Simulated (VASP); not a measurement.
Here is a VASP 6.6.1 calculation.

Contents of POSCAR:

```
MgB2
1.0
    3.0850000000      0.0000000000      0.0000000000
   -1.5425000000      2.6716883707      0.0000000000
    0.0000000000      0.0000000000      3.5230000000
Mg B
1 2
Direct
    0.0000000000      0.0000000000      0.0000000000
    0.3333333333      0.6666666667      0.5000000000
    0.6666666667      0.3333333333      0.5000000000
```

File INCAR.step1:

```
ALGO = Normal ; EDIFF = 1E-4
ENCUT = 600 ; GGA = PE
ISMEAR = -1 ; LASPH = T
LCHARG = F ; LREAL = F
LWAVE = T ; NELM = 60
PREC = Accurate ; SIGMA = 0.1
```

The input INCAR.step2:

```
ALGO = Normal ; EDIFF = 1E-6
EDIFFG = -0.002 ; ENCUT = 600
IBRION = 2 ; ISIF = 3
ISMEAR = -1 ; ISTART = 1
LASPH = T ; LCHARG = F
LMIXTAU = T ; LREAL = F
LWAVE = F ; METAGGA = R2SCAN
NELM = 60 ; NSW = 100
PREC = Accurate ; SIGMA = 0.1
```

The input KPOINTS:

```
k-points
0
Gamma
  12 12 8
```

Potentials or basis: VASP PAW PBE potentials, release 64 (Mg, B).

Command:

```sh
$ cat potpaw_PBE.64/Mg/POTCAR potpaw_PBE.64/B/POTCAR > POTCAR
$ cp INCAR.step1 INCAR
$ mpirun -np 1 vasp_std > vasp.out
$ cp INCAR.step2 INCAR
$ mpirun -np 1 vasp_std > vasp.out
```

(1) What does it give for the relaxed volume?

(2) Estimate the space group after relaxing (to 0.1 Å).

(3) Estimate the band gap on the k mesh.

(4) Predict the relaxed cell.

## Answers

(1) 9.51 Å³/atom.

(2) P6/mmm (No. 191).

(3) zero (bands 4 and 5 overlap by 4.05 eV).

(4) a = 3.069 Å, b = 3.069 Å, c = 3.499 Å, α = 90.00°, β = 90.00°, γ = 120.00°.

Caveat: the PAW data sets were made with another functional, which shifts forces and pressure a little.

The r2SCAN cell relaxation behind this (3 atoms in its input) took 4 min on one MPI rank of Intel Xeon 8481C. The host was shared with other jobs, which can slow a run.
